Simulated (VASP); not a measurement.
Write the native input for VASP 6.6.1 that does the following.

```yaml
Task: single point
Functional: BLYP
Potentials_or_basis: VASP PAW PBE potentials, release 64 (Mn_pv)
Cutoff: 520 eV
k_mesh: 16 × 16 × 9
Occupations: fermi-dirac, width 0.1 eV
Spin: no spin polarisation
Dipole_correction: no
Further_INCAR_settings: ALGO = Normal; EDIFF = 1e-07; NBANDS = 20
```

The structure of Mn lies in POSCAR:

```
Mn
1.0
    2.4825247241      0.0000000000      0.0000000000
   -1.2412623620      2.1499294766      0.0000000000
    0.0000000000      0.0000000000      3.9978320791
Mn
2
Direct
    0.3333333333      0.6666666667      0.2500000000
    0.6666666667      0.3333333333      0.7500000000
```

This cell differs from its parent crystal: volume scaled by 0.96.

These files were run (other wordings do the same):

INCAR

```
SYSTEM = Mn
PREC = Accurate
ENCUT = 520
EDIFF = 1E-7
ISMEAR = -1
SIGMA = 0.1
LREAL = .False.
LASPH = .True.
NELM = 60
ALGO = Normal
ISIF = 2
LWAVE = .False.
LCHARG = .False.
GGA = B5
ALDAX = 1.0
AGGAX = 1.0
AGGAC = 1.0
ALDAC = 0.0
NBANDS = 20
```

KPOINTS

```
regular mesh
0
Gamma
  16 16 9
  0 0 0
```

Potentials or basis: VASP PAW PBE potentials, release 64 (Mn_pv).

The run is started by

```console
$ cat potpaw_PBE.64/Mn_pv/POTCAR > POTCAR
$ mpirun -np 1 vasp_std > vasp.out
```

Results of the run:

```json
{
  "Pressure": "11.3 GPa",
  "Band gap on the k mesh": "zero (band 13 reaches 11.93 eV, above the bottom of band 14 at 9.94 eV)"
}
```

Caveat: the PAW data sets were made with another functional, which shifts forces and pressure a little; the run has no spin polarisation.

Run time: 62 s on 1 thread of AMD EPYC 7R13 Processor (Zen 3) (shared host), peak memory 0.13 GiB.
